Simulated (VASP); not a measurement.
A run of VASP 6.6.1 is set up as follows.

File INCAR:

```
SYSTEM = CsCl
PREC = Accurate ; ENCUT = 400
EDIFF = 1E-8 ; ISMEAR = -1
SIGMA = 0.02 ; LREAL = .False.
LASPH = .True. ; NELM = 120
ALGO = Normal ; ISIF = 2
LWAVE = .False. ; LCHARG = .False.
GGA = PE ; LEFG = .True.
NBANDS = 15 ; GGA_COMPAT = .False.
```

Contents of KPOINTS:

```
Automatic mesh
0
Gamma
  6 6 6
  0 0 0
```

POSCAR

```
CsCl
1.0
    0.0000000000      3.4805028071      3.4805028071
    3.4805028071      0.0000000000      3.4805028071
    3.4805028071      3.4805028071      0.0000000000
Cs Cl
1 1
Direct
    0.0000000000      0.0000000000      0.0000000000
    0.5000000000      0.5000000000      0.5000000000
```

Potentials or basis: VASP PAW PBE potentials, release 64 (Cs_sv, Cl).

The run is started by

```sh
$ cat potpaw_PBE.64/Cs_sv/POTCAR potpaw_PBE.64/Cl/POTCAR > POTCAR
$ mpirun -np 1 vasp_std > vasp.out
```

Problem. Predict the pressure.

Solution. 0.7 GPa.

Problem. Predict the band gap on the k mesh.

Solution. 4.97 eV, indirect (least direct gap 4.99 eV).

Caveat: without QUAD_EFG the Cq values of the log hold for a quadrupole moment of 1 mb, not for the nuclei; spin-orbit coupling is left out, which moves the levels of the heavy elements. A k mesh can miss the band edges.

Cost: the VASP run behind this (2 atoms in its input) needed 24 s of wall time on one MPI rank of Intel Xeon 8259CL. The host was shared with other jobs.
